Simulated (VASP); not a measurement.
# Al16CN15 (a cell with a defect) in VASP: a series of runs, part 2 of 2

VASP 6.6.1. Earlier steps stand in the parts before.

**3. Single point, PBE, collinear spin**

Contents of INCAR:

```
ALGO = Normal
EDIFF = 1E-6
ENCUT = 520
GGA = PE
ISIF = 2
ISMEAR = 0
ISPIN = 2
LASPH = True
LCHARG = False
LORBIT = 11
LREAL = Auto
LWAVE = False
MAGMOM = 0 0 0 0 0 0 0 0 0 0 0 0 0.02 0.01 0 0 0 0 0 0 0.01 0.06 0.02 0.02 0.01 0.04 0.01 0.03 0.01 0 0.07 0.37
NBANDS = 90
NELM = 150
NUPDOWN = 1.0
PREC = Accurate
SIGMA = 0.01
```

Contents of KPOINTS:

```
Automatic mesh
0
Gamma
  1 1 1
  0.25 0.25 0.25
```

Contents of POSCAR:

```
Al16CN15
1.0
    6.2595139326      0.0000000578      0.0000000000
   -3.1297570163      5.4208980521      0.0000000000
    0.0000000000      0.0000000000     10.0348065068
Al N C
16 15 1
Direct
    0.3312269578      0.1671699713      0.2523508731
    0.1682477922      0.3330337072      0.4996291420
    0.3343692860      0.1666851227      0.7513893051
    0.1660942398      0.3339916129      1.0010130096
    0.3295618429      0.6670789398      0.2507595230
    0.1753272180      0.8374871573      0.5030487874
    0.3345581618      0.6644310840      0.7499593577
    0.1649932284      0.8339999494      0.9987803759
    0.8321038149      0.1695965975      0.2504668778
    0.6645863274      0.3262807122      0.5020122495
    0.8360764685      0.1656182538      0.7499690711
    0.6655653175      0.3340172521      0.9989161027
    0.8258015166      0.6699037266      0.2452233147
    0.6639596684      0.8382543425      0.4960718431
    0.8357244492      0.6650988424      0.7479480514
    0.6653489513      0.8348458296      0.9986931177
    0.3337926446      0.1678071524      0.4411804105
    0.1661927194      0.3331021017      0.1905280042
    0.3308301051      0.1686596707      0.9407925175
    0.1692518095      0.3312622912      0.6899148566
    0.3326243889      0.6679164883      0.4396277041
    0.1640938592      0.8326588839      0.1899184231
    0.3313998392      0.6680958616      0.9398899481
    0.1731047828      0.8334426327      0.6935013843
    0.8335698789      0.1687897754      0.4393163540
    0.6644703019      0.3329857386      0.1892695955
    0.8324586533      0.1689762380      0.9397307774
    0.6678614372      0.3281731324      0.6929652830
    0.6629509306      0.8361750100      0.1878229965
    0.8307631551      0.6686518554      0.9393209264
    0.6696344523      0.8304043364      0.6886268969
    0.8368766530      0.6659207078      0.4452033847
```

Potentials or basis: VASP PAW PBE potentials, release 64 (Al, N, C).

The run is started by

```
$ cat potpaw_PBE.64/Al/POTCAR potpaw_PBE.64/N/POTCAR potpaw_PBE.64/C/POTCAR > POTCAR
$ mpirun -np 1 vasp_std > vasp.out
```

OUTCAR:

```text
EDIFF = 1E-6
   ENCUT = 520
   GGA = PE
   ISIF = 2
   ISMEAR = 0
   ISPIN = 2
   LASPH = True
   LORBIT = 11
   LREAL = Auto
   NELM = 150
   NUPDOWN = 1.0
   PREC = Accurate

 ion  position               nearest neighbor table
   1  0.331  0.167  0.252-  17 1.89  18 1.90  26 1.91  22 1.92   2 3.06   6 3.09  10 3.09   4 3.10
                             8 3.12  13 3.12  12 3.12   5 3.13   9 3.13   9 3.13   5 3.13  13 3.14
   2  0.168  0.333  0.500-  17 1.89  20 1.91  25 1.91  21 1.91   1 3.06   5 3.08   7 3.09  11 3.09
                             9 3.09   3 3.10   6 3.12  14 3.13  10 3.13  10 3.13  14 3.13   6 3.14
   3  0.334  0.167  0.751-  20 1.89  24 1.90  28 1.90  19 1.90  12 3.06   6 3.07   8 3.07  10 3.08
                             4 3.10   2 3.10   7 3.12  11 3.12  15 3.13  15 3.13  11 3.14   7 3.14
   4  0.166  0.334  0.001-  19 1.89  18 1.90  27 1.91  23 1.91   5 3.09   9 3.09  11 3.09   7 3.09
                             3 3.10   1 3.10   8 3.13  12 3.13  16 3.13  16 3.13  12 3.13   8 3.13
   5  0.330  0.667  0.251-  21 1.90  22 1.90  18 1.91  29 1.91  14 3.06   6 3.08   2 3.08   4 3.09
                            13 3.10   8 3.10   9 3.11  16 3.12   1 3.13   1 3.13   9 3.15  13 3.16
[... 1240 lines left out ...]
  energy-cutoff  :      520.00
  volume of cell :      340.50
      direct lattice vectors                 reciprocal lattice vectors
     6.259513933  0.000000058  0.000000000     0.159756813  0.092235641  0.000000000
    -3.129757016  5.420898052  0.000000000    -0.000000002  0.184471279  0.000000000
     0.000000000  0.000000000 10.034806507     0.000000000  0.000000000  0.099653142

 POSITION                                       TOTAL-FORCE (eV/Angst)
 -----------------------------------------------------------------------------------
      1.55012      0.90621      2.53229         0.088025     -0.086100      0.005998
      0.01083      1.80534      5.01368        -0.181333      0.103081     -0.028904
      1.57131      0.90358      7.54005         0.092554     -0.050439     -0.010014
     -0.00564      1.81053      0.01017        -0.128880      0.099722      0.009887
     -0.02490      3.61617      2.51632         0.086629     -0.072211      0.055635
     -1.52367      4.53993      5.04800        -0.050261      0.055586     -0.095679
[... 24 lines left out ...]
      1.59262      4.50154      6.91024        -0.192197      0.136377      0.055114
      3.15427      3.60989      4.46753         0.021259     -0.028149      0.146009
 -----------------------------------------------------------------------------------
    total drift:                               -0.010717      0.005687      0.016268

  FREE ENERGIE OF THE ION-ELECTRON SYSTEM (eV)
  ---------------------------------------------------
  free  energy   TOTEN  =      -237.2952721000 eV

  energy  without entropy=     -237.2952721000  energy(sigma->0) =     -237.29527210

 total charge

# of ion       s       p       d       tot
------------------------------------------
    1        0.372   0.427   0.000   0.800
    2        0.372   0.426   0.000   0.798
    3        0.375   0.435   0.000   0.810
    4        0.374   0.430   0.000   0.804
    5        0.373   0.429   0.000   0.802
    6        0.389   0.455   0.000   0.844
[... 24 lines left out ...]
   31        1.233   2.588   0.000   3.821
   32        0.884   1.596   0.000   2.480
--------------------------------------------------
tot         25.383  47.671   0.000  73.053

 magnetization (x)

# of ion       s       p       d       tot
------------------------------------------
    1       -0.000  -0.000   0.000  -0.001
    2        0.000   0.000   0.000   0.000
    3       -0.000   0.001   0.000   0.001
    4       -0.000   0.000   0.000  -0.000
    5       -0.000  -0.000   0.000  -0.001
    6       -0.002  -0.002   0.000  -0.004
[... 24 lines left out ...]
   31        0.003   0.058   0.000   0.061
   32        0.012   0.277   0.000   0.289
--------------------------------------------------
tot          0.023   0.562   0.000   0.585
```

stdout:

```text
POSCAR found type information on POSCAR AlN C
 POSCAR found :  3 types and      32 ions
 scaLAPACK will be used
 LDA part: xc-table for (Slater+PW92), standard interpolation
 POSCAR, INCAR and KPOINTS ok, starting setup
 FFT: planning ... GRIDC
 FFT: planning ... GRID_SOFT
 FFT: planning ... GRID
 WAVECAR not read
 entering main loop
```

Wall time 9.9 min (1 thread of Intel Xeon Platinum 8488C (Sapphire Rapids), shared host); peak memory 0.7 GiB.

What came out:

| Quantity | Value |
| --- | --- |
| Free energy | -237.2953 eV |
| Pressure | 1.7 GPa |
| Largest force | 0.257 eV/Å |
| Net moment | 1.00 μB per cell |
| Site moments | Al -0.00, +0.00, +0.04, +0.01 (each value once); N -0.00, +0.00, +0.01, +0.05, +0.02, +0.04, +0.03, +0.06 (each value once); C +0.29 μB |
| Valence electrons inside the program's atomic spheres | Al 0.80, 0.81, 0.84, 0.83 (each value once); N 3.85, 3.84, 3.83, 3.86, 3.82 (each value once); C 2.48 |

Forces in eV/Å, atoms in the order of the input:
```
Al   0.088 -0.086  0.006
Al  -0.181  0.103 -0.029
Al   0.093 -0.050 -0.010
Al  -0.129  0.100  0.010
Al   0.087 -0.072  0.056
Al  -0.050  0.056 -0.096
Al   0.167 -0.073  0.025
Al  -0.094  0.033  0.054
Al   0.120 -0.039  0.064
Al  -0.075 -0.001 -0.094
Al   0.135 -0.086 -0.013
Al  -0.116  0.084  0.002
Al   0.230 -0.110 -0.033
Al  -0.061  0.039  0.003
Al   0.095 -0.054  0.026
Al  -0.120  0.055 -0.012
N    0.197 -0.114 -0.016
N   -0.154  0.084 -0.017
N    0.195 -0.093  0.007
N   -0.167  0.097  0.029
N    0.171 -0.093  0.016
N   -0.199  0.131 -0.041
N    0.156 -0.125 -0.004
N   -0.220  0.072 -0.051
N    0.170 -0.096  0.010
N   -0.147  0.120 -0.020
N    0.164 -0.113  0.004
N   -0.178  0.142 -0.063
N   -0.183  0.090  0.011
N    0.179 -0.107 -0.021
N   -0.192  0.136  0.055
C    0.021 -0.028  0.146
```

Stress tensor (GPa, compression positive):
```
 1.37 -0.77  0.91
-0.77  0.55 -0.31
 0.91 -0.31  3.10
```

Caveat: the k points lie up to 0.58 Å⁻¹ apart; the total moment is fixed, so each spin has its own Fermi level and the state may be an excited one.
